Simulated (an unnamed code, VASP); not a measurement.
# Be3Bi in VASP and in the unnamed code

The input INCAR:

```
  PREC = Accurate
  ENCUT = 600
  EDIFF = 1E-7
  ISMEAR = 0
  SIGMA = 0.1
  LREAL = F
  LASPH = T
  NELM = 120
  ALGO = Normal
  ISIF = 3
  LWAVE = F
  LCHARG = F
  GGA = PE
  IBRION = 2
  NSW = 100
  EDIFFG = -0.01
  GGA_COMPAT = F
  NELMIN = 4
```

The input KPOINTS:

```
Automatic mesh
0
Gamma
  6 6 8
```

POSCAR

```
Be3Bi
1.0
    7.1260795002      0.0000000000      0.0000000000
   -3.5630397501      6.1713658766      0.0000000000
    0.0000000000      0.0000000000      5.1013158362
Be Bi
6 2
Direct
    0.5000000000      0.0000000000      0.2032009913
    0.0000000000      0.5000000000      0.2032009913
    0.5000000000      0.5000000000      0.2032009913
    0.5000000000      0.0000000000      0.7967990087
    0.0000000000      0.5000000000      0.7967990087
    0.5000000000      0.5000000000      0.7967990087
    0.6666666667      0.3333333333      0.5000000000
    0.3333333333      0.6666666667      0.5000000000
```

Input for the unnamed code:

```yaml
crystal:
  lattice:
    - [7.1260795002, 0.0, 0.0]
    - [-3.5630397501, 6.1713658766, 0.0]
    - [0.0, 0.0, 5.1013158362]
  atoms:
    - { symbol: Be, position: [0.5, 0.0, 0.2032009913] }
    - { symbol: Be, position: [0.0, 0.5, 0.2032009913] }
    - { symbol: Be, position: [0.5, 0.5, 0.2032009913] }
    - { symbol: Be, position: [0.5, 0.0, 0.7967990087] }
    - { symbol: Be, position: [0.0, 0.5, 0.7967990087] }
    - { symbol: Be, position: [0.5, 0.5, 0.7967990087] }
    - { symbol: Bi, position: [0.6666666667, 0.3333333333, 0.5] }
    - { symbol: Bi, position: [0.3333333333, 0.6666666667, 0.5] }
basis:
  ecutwfc: 420
kpoints:
  mp_grid: { grid: [6, 6, 8] }
hamiltonian:
  xc: pbe
scf:
  occupations: { method: gaussian, width: 0.1 }
output:
  forces: true
  stress: true
  eigenvalues: true
relax:
  adjacent_minimum: "off"
  f_tol: 0.01
  max_steps: 80
  cell: { stress_tol: 0.05 }
```

Alike in both runs: task relaxation of cell and atoms; functional PBE; k mesh 6 × 6 × 8; occupations gaussian, width 0.1 eV; no spin polarisation.

|  | VASP | unnamed code |
| --- | --- | --- |
| version | VASP 6.6.1 | unnamed code |
| potentials or method | VASP PAW PBE potentials, release 64 (Be, Bi_d) | scalar-relativistic, plane waves, PAW |
| plane-wave cutoff (eV) | 600 | 420 |
| valence electrons in the cell | 42 | 42 |

```tsv
	VASP	unnamed code	unnamed code less VASP
gap on the k mesh at the Fermi level, each at its own relaxed structure (eV)	none	none	-
relaxed volume (Å³/atom)	28.65	28.68	+0.037
relaxed length of the cell vector where the two differ most in proportion (Å)	7.371	7.376	+0.0054
```

A gap of «none» marks a metal or a gap that the smearing closes.

Spin-orbit coupling is off throughout.

Cost of the runs:

|  | VASP | unnamed code |
| --- | --- | --- |
| wall time | not given | 165 s |
| run on | 1 core | 1 thread |
| processor | Intel Xeon 6975P-C (Granite Rapids) | Intel Xeon Platinum 8259CL (Skylake/Cascade Lake) |
| launch command | `mpirun -np 1 vasp_std > vasp.out` | `dft run input.yaml --threads 1 --pin off --max-ram 2560MiB --backend cpu --events-out ev --progress --plain --runs-dir out` |

Each run was timed once on a host shared with other jobs, which can slow it. The unnamed code's time covers its whole relaxation, of 7 steps. The unnamed code was a development build.
